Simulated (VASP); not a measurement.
MnS, 2 atoms in the cell. It takes space group F-43m (No. 216, cubic). The conventional cell has a = 5.617 Å, b = 5.617 Å, c = 5.617 Å, α = 90.00°, β = 90.00°, γ = 90.00°. Mn (site symmetry -43m) has 4 S at 2.43 Å within 3.2 Å. Within 3.2 Å of S (site symmetry -43m) lie 4 Mn at 2.43 Å. 

```yaml
Program: VASP 6.6.1
Task: single point
Functional: r2SCAN
Dispersion: D3(BJ)
Potentials_or_basis: VASP PAW PBE potentials, release 64 (Mn_pv, S)
Cutoff: 520 eV
k_mesh: 9 × 9 × 9
Occupations: fermi-dirac, width 0.05 eV
Spin: collinear spin, ferromagnetic start
Starting_moments: "[4.0, 0.0] μB"
Dipole_correction: no
Further_INCAR_settings: ALGO = Normal; EDIFF = 1e-06; NBANDS = 20
```

Potentials or basis: VASP PAW PBE potentials, release 64 (Mn_pv, S).

The run is started by

```sh
$ cat potpaw_PBE.64/Mn_pv/POTCAR potpaw_PBE.64/S/POTCAR > POTCAR
$ cp INCAR.step1 INCAR
$ mpirun -np 1 vasp_std > vasp.out
$ cp INCAR.step2 INCAR
$ mpirun -np 1 vasp_std > vasp.out
```

Hardware: 1 thread of Intel(R) Xeon(R) 6975P-C (Granite Rapids), with other jobs on the host.

Estimate the wall time of this run.

It took 110 s on 1 thread of Intel(R) Xeon(R) 6975P-C (Granite Rapids), with other jobs on the host, peak memory 0.22 GiB. Counts: k points 35.
